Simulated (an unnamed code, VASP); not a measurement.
## Nb6N7: VASP beside the unnamed code

INCAR

```
SYSTEM = Nb6N7
ALGO = Normal ; DIPOL = 0.5 0.5 0.469
EDIFF = 1E-6 ; ENCUT = 520
GGA = PE ; GGA_COMPAT = .FALSE.
IDIPOL = 3 ; ISIF = 2
ISMEAR = 0 ; IVDW = 12
LASPH = .TRUE. ; LCHARG = .FALSE.
LDIPOL = .TRUE. ; LREAL = .FALSE.
LWAVE = .FALSE. ; NBANDS = 132
NELM = 120 ; NELMDL = -8
PREC = Accurate ; SIGMA = 0.1
```

The input KPOINTS:

```
k-points
0
G
  4 4 1
  0 0 0
```

The input POSCAR:

```
Nb6N7
1.0
    6.2011598397      0.0000000000      0.0000000000
   -3.1005799199      5.3703619541      0.0000000000
    0.0000000000      0.0000000000     24.7346322587
Nb N
12 14
Direct
    0.1666666667      0.3333333333      0.3234331489
    0.1666666667      0.8333333333      0.3234331489
    0.6666666667      0.3333333333      0.3234331489
    0.6666666667      0.8333333333      0.3234331489
    0.5000000000      0.5000000000      0.4257840907
    0.5000000000      0.0000000000      0.4257840907
    0.0000000000      0.5000000000      0.4257840907
    0.0000000000      0.0000000000      0.4257840907
    0.8256040209      0.6510871146      0.5237825013
    0.8280696927      0.1558297076      0.5417401871
    0.3255985721      0.6507084989      0.5241789125
    0.3283358081      0.1562479505      0.5419212705
    0.3333333333      0.1666666667      0.3746086198
    0.3333333333      0.6666666667      0.3746086198
    0.8333333333      0.1666666667      0.3746086198
    0.8333333333      0.6666666667      0.3746086198
    0.6565182889      0.3131271047      0.4764740895
    0.6757920639      0.8520507563      0.4764057299
    0.1568445312      0.3134940175      0.4765034408
    0.1763562744      0.8519956400      0.4764132571
   -0.0027274250      0.4941814339      0.5675301432
   -0.0048911312     -0.0099474766      0.5719222055
    0.4972266559      0.4944619152      0.5677486354
    0.4951693241     -0.0100974870      0.5719737213
    0.0805208381      0.6573503490      0.6923747985
    0.1831667207      0.8614471324      0.6876941393
```

Input for the unnamed code:

```yaml
crystal:
  lattice:
    - [6.2011598397, 0.0, 0.0]
    - [-3.1005799199, 5.3703619541, 0.0]
    - [0.0, 0.0, 24.7346322587]
  atoms:
    - { symbol: Nb, position: [0.1666666667, 0.3333333333, 0.3234331489] }
    - { symbol: Nb, position: [0.1666666667, 0.8333333333, 0.3234331489] }
    - { symbol: Nb, position: [0.6666666667, 0.3333333333, 0.3234331489] }
    - { symbol: Nb, position: [0.6666666667, 0.8333333333, 0.3234331489] }
    - { symbol: "N", position: [0.3333333333, 0.1666666667, 0.3746086198] }
    - { symbol: "N", position: [0.3333333333, 0.6666666667, 0.3746086198] }
    - { symbol: "N", position: [0.8333333333, 0.1666666667, 0.3746086198] }
    - { symbol: "N", position: [0.8333333333, 0.6666666667, 0.3746086198] }
    - { symbol: Nb, position: [0.5, 0.5, 0.4257840907] }
    - { symbol: Nb, position: [0.5, 0.0, 0.4257840907] }
    - { symbol: Nb, position: [0.0, 0.5, 0.4257840907] }
    - { symbol: Nb, position: [0.0, 0.0, 0.4257840907] }
    - { symbol: "N", position: [0.6565182889, 0.3131271047, 0.4764740895] }
    - { symbol: "N", position: [0.6757920639, 0.8520507563, 0.4764057299] }
    - { symbol: "N", position: [0.1568445312, 0.3134940175, 0.4765034408] }
    - { symbol: "N", position: [0.1763562744, 0.85199564, 0.4764132571] }
    - { symbol: Nb, position: [0.8256040209, 0.6510871146, 0.5237825013] }
    - { symbol: Nb, position: [0.8280696927, 0.1558297076, 0.5417401871] }
    - { symbol: Nb, position: [0.3255985721, 0.6507084989, 0.5241789125] }
    - { symbol: Nb, position: [0.3283358081, 0.1562479505, 0.5419212705] }
    - { symbol: "N", position: [-0.002727425, 0.4941814339, 0.5675301432] }
    - { symbol: "N", position: [-0.0048911312, -0.0099474766, 0.5719222055] }
    - { symbol: "N", position: [0.4972266559, 0.4944619152, 0.5677486354] }
    - { symbol: "N", position: [0.4951693241, -0.010097487, 0.5719737213] }
    - { symbol: "N", position: [0.0805208381, 0.657350349, 0.6923747985] }
    - { symbol: "N", position: [0.1831667207, 0.8614471324, 0.6876941393] }
basis:
  ecutwfc: 420
kpoints:
  mp_grid: { grid: [4, 4, 1] }
hamiltonian:
  xc: pbe
  dispersion: d3bj
scf:
  occupations: { method: gaussian, width: 0.1 }
output:
  forces: true
  eigenvalues: true
  write_density: true
  volumetric_format: npy
efield:
  axis: 3
  dipole_correction: true
  ramp_width: 0.04
```

Alike in both runs: task single point; functional PBE; dispersion D3(BJ); k mesh 4 × 4 × 1; occupations gaussian, width 0.1 eV; no spin polarisation.

|  | VASP | unnamed code |
| --- | --- | --- |
| version | VASP 6.6.1 | unnamed code |
| potentials or method | VASP PAW PBE potentials, release 64 (Nb_sv, N) | scalar-relativistic, plane waves, PAW |
| plane-wave cutoff (eV) | 520 | 420 |
| valence electrons in the cell | 226 | 226 |

```tsv
	VASP	unnamed code	unnamed code less VASP
gap on the k mesh at the Fermi level (eV)	none	none	-
rms of the force components (eV/Å)	0.448	0.350	-0.0984
```

A gap of «none» marks a metal or a gap that the smearing closes.

Noted on VASP's run: the standard files for N, O and F lose accuracy on very short bonds.

Run times:

- unnamed code: 8.4 s of wall time on 4 threads of an AMD EPYC 9R45 (Zen 5), started by `dft run input.yaml --threads 4 --pin off --max-ram 12288MiB --backend cpu --events-out ev --progress --plain --runs-dir out`.

Each time is that of a single run on a shared host, so it is rough. A time includes anything else that the run computed. The unnamed code was a development build. These times show the scale of the cost.
